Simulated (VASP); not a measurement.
A run of VASP 6.6.1:

File POSCAR:

```
ScCu
1.0
    3.2885600000      0.0000000000      0.0000000000
    0.0000000000      3.2560000000      0.0000000000
    0.0000000000      0.0000000000      3.2560000000
Sc Cu
1 1
Direct
    0.5000000000      0.5000000000      0.5000000000
    0.0000000000      0.0000000000      0.0000000000
```

The input INCAR.step1:

```
PREC = Accurate
ENCUT = 520
ISMEAR = 0
SIGMA = 0.15
LREAL = F
LASPH = T
NELM = 60
NBANDS = 18
GGA = PE
ALGO = Normal
EDIFF = 1E-4
LWAVE = T
LCHARG = F
```

Contents of INCAR.step2:

```
PREC = Accurate
ENCUT = 520
EDIFF = 1E-6
ISMEAR = 0
SIGMA = 0.15
LREAL = F
LASPH = T
NELM = 60
ALGO = Normal
ISIF = 2
LWAVE = F
LCHARG = T
METAGGA = R2SCAN
LMIXTAU = T
LELF = T
LVHAR = T
NBANDS = 18
ISTART = 1
```

The input KPOINTS:

```
regular mesh
0
Gamma
  14 14 14
```

Potentials or basis: VASP PAW PBE potentials, release 64 (Sc_sv, Cu).

Run with:

```console
$ cat potpaw_PBE.64/Sc_sv/POTCAR potpaw_PBE.64/Cu/POTCAR > POTCAR
$ cp INCAR.step1 INCAR
$ mpirun -np 1 vasp_std > vasp.out
$ cp INCAR.step2 INCAR
$ mpirun -np 1 vasp_std > vasp.out
```

Hardware: 1 thread of AMD EPYC 9R45 96-Core Processor (Zen 5), on a shared host.

**Question.** How long does it take, and how much memory?

**Answer.** Wall time 4.2 min on 1 thread of AMD EPYC 9R45 96-Core Processor (Zen 5), on a shared host, peak memory 0.27 GiB. Counts: k points 288.
